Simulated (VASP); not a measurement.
# Si2Mo: single point with PBE

The system is Si2Mo.

```xyz
3
Lattice="-1.6085 1.6085 3.9366 1.6085 -1.6085 3.9366 1.6085 1.6085 -3.9366" Properties=species:S:1:pos:R:3 pbc="T T T"
Si   -0.2403    0.0000    2.6383
Si   -0.0817    0.0000    5.2349
Mo    0.0943    0.0000    0.0000
```

This cell differs from its parent crystal: atoms displaced along several vibrational modes.

```
Program             : VASP 6.6.1
Task                : single point
Functional          : PBE
Potentials or basis : VASP PAW PBE potentials, release 64 (Si, Mo_sv)
Cutoff              : 520 eV
k mesh              : 18 × 18 × 18
Occupations         : gaussian, width 0.15 eV
Spin                : no spin polarisation
```

```yaml
Pressure: 5.3 GPa
Largest_force: 2.473 eV/Å
Band_gap_on_the_k_mesh: zero (bands 11 and 12 overlap by 0.52 eV)
```

Forces in eV/Å, atoms in the order of the input:
```
Si   2.023  0.000 -0.632
Si   0.368  0.000 -0.001
Mo  -2.391  0.000  0.633
```

Stress tensor (GPa, compression positive):
```
 3.73  0.00 -0.99
 0.00  8.11  0.00
-0.99  0.00  4.07
```

Levels at points of the mesh, in eV from the Fermi level:
| k point | band 9 | band 10 | band 11 | band 12 | band 13 | band 14 |
| --- | --- | --- | --- | --- | --- | --- |
| (0.00, 0.00, 0.00) | -2.75 | -2.29 | 0.21 | 2.31 | 3.09 | 3.66 |
| (0.50, 0.00, 0.00) | -2.63 | -2.19 | -0.53 | 2.13 | 3.12 | 3.96 |
| (0.00, 0.50, 0.00) | -2.66 | -2.47 | -0.67 | 2.26 | 3.62 | 3.80 |
| (0.50, 0.00, 0.50) | -2.51 | -2.42 | -0.79 | 2.30 | 2.69 | 3.90 |
| (0.50, 0.50, 0.00) | -4.35 | -3.04 | -1.16 | 2.25 | 2.58 | 2.87 |
| (0.50, 0.50, 0.50) | -0.90 | -0.59 | -0.59 | 0.07 | 0.70 | 4.66 |

It took 12 min on 1 thread of Intel(R) Xeon(R) 6975P-C (Granite Rapids) (shared host), peak memory 1.1 GiB.

Caveat: the cell differs from its parent crystal (atoms displaced along several vibrational modes); the cell stands under pressure; forces of over 1 eV/Å act on the atoms, so gaps and moduli don't describe the material at rest.
